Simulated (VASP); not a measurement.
Wanted: the native input for a VASP 6.6.1 run.

- Task: single point
- Functional: PBE
- Potentials or basis: VASP PAW PBE potentials, release 64 (Br)
- Cutoff: 500 eV
- k mesh: 8 × 8 × 8
- Occupations: methfessel-paxton, width 0.15 eV
- Spin: no spin polarisation
- Dipole correction: no
- Further INCAR settings: ALGO = Normal; EDIFF = 1e-06; NBANDS = 14

The structure of Br lies in POSCAR:

```
Br
1.0
    0.0000000000      3.2316520351      3.2316520351
    3.2316520351      0.0000000000      3.2316520351
    3.2316520351      3.2316520351      0.0000000000
Br
2
Direct
   -0.2375000000     -0.0875000000     -0.0875000000
    0.2375000000      0.0875000000      0.0875000000
```

These files were run (other wordings do the same):

INCAR

```
PREC = Accurate
ENCUT = 500
EDIFF = 1E-6
ISMEAR = 1
SIGMA = 0.15
LREAL = False
LASPH = True
NELM = 120
ALGO = Normal
ISIF = 2
LWAVE = False
LCHARG = False
GGA = PE
NBANDS = 14
GGA_COMPAT = False
```

KPOINTS

```
regular mesh
0
Gamma
  8 8 8
```

Potentials or basis: VASP PAW PBE potentials, release 64 (Br).

Run with:

```console
$ cat potpaw_PBE.64/Br/POTCAR > POTCAR
$ mpirun -np 1 vasp_std > vasp.out
```

Results of the run:

The pressure is 23.4 GPa and the largest force is 10.613 eV/Å. The band gap on the k mesh is 1.73 eV (least direct gap 2.60 eV).

Caveat: the cell stands under pressure; this functional lacks dispersion, which holds the molecules together, so the pressure and a relaxed volume are unreliable; this functional lacks dispersion, which binds layers or chains, so the pressure and a relaxed spacing across them are unreliable; forces of over 1 eV/Å act on the atoms, so gaps and moduli don't describe the material at rest.

It took 47 s on 1 thread of Intel Xeon 8259CL, with other jobs on the host, peak memory 0.22 GiB.
